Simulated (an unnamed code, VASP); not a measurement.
## TaN: VASP beside the unnamed code

INCAR

```
PREC = Accurate ; ENCUT = 520
EDIFF = 1E-7 ; ISMEAR = 0
SIGMA = 0.15 ; LREAL = False
LASPH = True ; NELM = 100
ALGO = Fast ; ISIF = 2
LWAVE = False ; LCHARG = False
GGA = PE ; NBANDS = 24
```

The input KPOINTS:

```
regular mesh
0
Gamma
  15 15 8
```

POSCAR

```
TaN
1.0
    3.5065409906      0.0000000000      0.0000000000
   -1.7532704953      2.6273036568      0.0000000000
    0.0000000000      0.0000000000      5.6449359399
Ta N
2 2
Direct
    0.3333333333      0.6666666667      0.0304880884
    0.6666666667      0.3333333333      0.5304880884
    0.3333333333      0.6666666667      0.3545119116
    0.6666666667      0.3333333333      0.8545119116
```

Input for the unnamed code:

```yaml
crystal:
  lattice:
    - [3.5065409906, 0.0, 0.0]
    - [-1.7532704953, 2.6273036568, 0.0]
    - [0.0, 0.0, 5.6449359399]
  atoms:
    - { symbol: Ta, position: [0.3333333333, 0.6666666667, 0.0304880884] }
    - { symbol: Ta, position: [0.6666666667, 0.3333333333, 0.5304880884] }
    - { symbol: "N", position: [0.3333333333, 0.6666666667, 0.3545119116] }
    - { symbol: "N", position: [0.6666666667, 0.3333333333, 0.8545119116] }
basis:
  ecutwfc: 520.0
kpoints:
  mp_grid: { grid: [15, 15, 8] }
hamiltonian:
  xc: pbe
  pseudopotentials: { kind: paw, paw: { folder: soft_1 } }
scf:
  occupations: { method: gaussian, width: 0.15 }
output:
  forces: true
  stress: true
  eigenvalues: true
```

Change from the starting cell: strain +e along x and -e along y +0.0750, strain +e along z and -e/2 along x and y -0.0750.

Alike in both runs: task single point; functional PBE; k mesh 15 × 15 × 8; occupations gaussian, width 0.15 eV; no spin polarisation.

|  | VASP | unnamed code |
| --- | --- | --- |
| version | VASP 6.6.1 | unnamed code |
| potentials or method | VASP PAW PBE potentials, release 64 (Ta_pv, N) | scalar-relativistic, plane waves, PAW |
| plane-wave cutoff (eV) | 520 | 520 |
| valence electrons in the cell | 32 | 36 |

```csv
,VASP,unnamed code,unnamed code less VASP
gap on the k mesh at the Fermi level (eV),none,none,-
pressure (GPa),16.8,15.7,-1.01
"traceless stress, the component that is largest in VASP (GPa)",35.22,34.11,-1.102
rms of the force components (eV/Å),2.020,1.948,-0.0718
```

Atom by atom the forces differ by 0.073 eV/Å (rms over components). A gap of «none» marks a metal or a gap that the smearing closes. With one functional, cell and mesh, what is left measures potentials, basis and numerics. VASP's potentials hold 32 valence electrons a cell and the unnamed code's 36, so a difference there can come from the potentials and not from the codes.

Neither program's run includes spin-orbit coupling.

Run times:

- unnamed code: 40 s of wall time on 2 threads of an Arm Neoverse N1, started by `dft run input.yaml --threads 2 --pin off --max-ram 4096MiB --backend cpu --events-out ev --progress --plain --runs-dir out`.

Each run was timed once on a host shared with other jobs, which can slow it. A time includes anything else that the run computed. The unnamed code was a development build. These times show the scale of the cost.
